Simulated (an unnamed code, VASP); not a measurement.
Two plane-wave programs on WSe2

```
W Se
1.0
     3.26441    0.00000    0.00000
    -1.63221    2.82706    0.00000
     0.00000    0.00000   17.20889
W Se
1 2
Direct
  0.00000 0.00000 0.00000
  0.33333 0.66667 0.09979
  0.33333 0.66667 0.90021
```

Alike in both runs: task single point; functional r2SCAN; k mesh 12 × 12 × 2; occupations gaussian, width 0.05 eV; no spin polarisation.

```csv
,VASP,unnamed code
version,VASP 6.6.1,unnamed code
potentials or method,"VASP PAW PBE potentials, release 64 (W_sv, Se)","scalar-relativistic, plane waves, PAW"
plane-wave cutoff (eV),520,500
valence electrons in the cell,26,46
```

The unnamed code gave:

```
gap on the k mesh at the Fermi level (eV) : 1.69
least direct gap on the mesh (eV)         : 1.93
rms of the force components (eV/Å)        : 0.316
```

Task: Estimate VASP's values.

Result: gap on the k mesh at the Fermi level (eV): 1.69; least direct gap on the mesh (eV): 1.93; rms of the force components (eV/Å): 0.296.

VASP's potentials were made for PBE, not for r2SCAN. Atom by atom the forces differ by 0.020 eV/Å (rms over components). VASP's potentials hold 26 valence electrons a cell and the unnamed code's 46, so a difference there can come from the potentials and not from the codes.

Spin-orbit coupling is off throughout.

Run times:

|  | VASP | unnamed code |
| --- | --- | --- |
| wall time | not given | 44 s |
| run on | 1 core | 1 thread |
| processor | AMD EPYC 9R45 (Zen 5) | Intel Xeon at 2.5 GHz (Skylake/Cascade Lake) |
| launch command | `mpirun -np 1 vasp_std > vasp.out` | `dft run input.yaml --threads 1 --pin off --max-ram 2560MiB --backend cpu --events-out ev --progress --plain --runs-dir out` |

Each run was timed once on a host shared with other jobs, which can slow it. A run may also have computed things that aren't shown. The unnamed code was a development build. These times show the scale of the cost.
